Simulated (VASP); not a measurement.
**BaH2: single point with PBEsol**

The system is BaH2.

```
CELL_PARAMETERS angstrom
6.64335 0.00000 0.00000
0.00000 4.11178 0.00000
0.00000 0.00000 7.70808
ATOMIC_POSITIONS crystal
Ba 0.76055 0.25000 0.38873
Ba 0.23945 0.75000 0.61127
Ba 0.26055 0.25000 0.11127
Ba 0.73945 0.75000 0.88873
H 0.52703 0.25000 0.68753
H 0.47297 0.75000 0.31247
H 0.02703 0.25000 0.81247
H 0.97297 0.75000 0.18753
H 0.35157 0.75000 0.92804
H 0.64843 0.25000 0.07196
H 0.85157 0.75000 0.57196
H 0.14843 0.25000 0.42804
```

| Property | Result |
| --- | --- |
| Program | VASP 6.6.1 |
| Task | single point |
| Functional | PBEsol |
| Potentials or basis | VASP PAW PBE potentials, release 64 (Ba_sv, H) |
| Cutoff | 500 eV |
| k mesh | 4 × 6 × 4 |
| Occupations | gaussian, width 0.02 eV |
| Spin | no spin polarisation |

```yaml
Pressure: 0.5 GPa
Largest_force: 0.019 eV/Å
Band_gap_on_the_k_mesh: 2.52 eV (least direct gap 3.17 eV)
```

Forces on the atoms (eV/Å):
```
Ba  -0.018  0.000 -0.004
Ba   0.018  0.000  0.004
Ba  -0.018  0.000  0.004
Ba   0.018  0.000 -0.004
H    0.003  0.000 -0.002
H   -0.003  0.000  0.002
H    0.003  0.000  0.002
H   -0.003  0.000 -0.002
H   -0.001  0.000  0.000
H    0.001  0.000  0.000
H   -0.001  0.000  0.000
H    0.001  0.000  0.000
```

Levels at points of the mesh, in eV from the valence-band top:
| k point | band 20 | band 21 | band 22 | band 23 | band 24 | band 25 | band 26 | band 27 | band 28 | band 29 |
| --- | --- | --- | --- | --- | --- | --- | --- | --- | --- | --- |
| (0.00, 0.00, 0.00) | -1.11 | -0.92 | -0.69 | -0.26 | -0.02 | 3.31 | 3.80 | 3.91 | 4.13 | 4.44 |
| (0.50, 0.00, 0.00) | -1.60 | -0.73 | -0.73 | -0.09 | -0.09 | 3.10 | 3.10 | 3.64 | 3.64 | 4.15 |
| (0.00, 0.50, 0.00) | -1.34 | -1.05 | -1.05 | -1.01 | -1.01 | 3.14 | 3.14 | 3.46 | 3.46 | 4.22 |
| (0.50, 0.50, 0.00) | -1.37 | -0.86 | -0.86 | -0.86 | -0.86 | 2.93 | 2.93 | 2.93 | 2.93 | 4.42 |
| (0.00, 0.00, 0.50) | -1.26 | -0.64 | -0.64 | -0.39 | -0.39 | 3.14 | 3.14 | 3.57 | 3.57 | 4.62 |
| (0.50, 0.00, 0.50) | -1.67 | -0.86 | -0.86 | -0.45 | -0.45 | 3.13 | 3.13 | 3.21 | 3.21 | 4.75 |
| (0.00, 0.50, 0.50) | -1.50 | -1.39 | -1.39 | -0.58 | -0.58 | 3.33 | 3.33 | 4.16 | 4.16 | 4.30 |
| (0.50, 0.50, 0.50) | -1.64 | -0.72 | -0.72 | -0.72 | -0.72 | 3.24 | 3.24 | 3.24 | 3.24 | 4.73 |

Run time: 5.4 min on 1 thread of Intel(R) Xeon(R) Processor (Emerald Rapids), on a shared host, peak memory 0.39 GiB.

Caveat: the PAW data sets were made with another functional, which shifts forces and pressure a little; spin-orbit coupling is left out, which moves the levels of the heavy elements. A k mesh can miss the band edges.
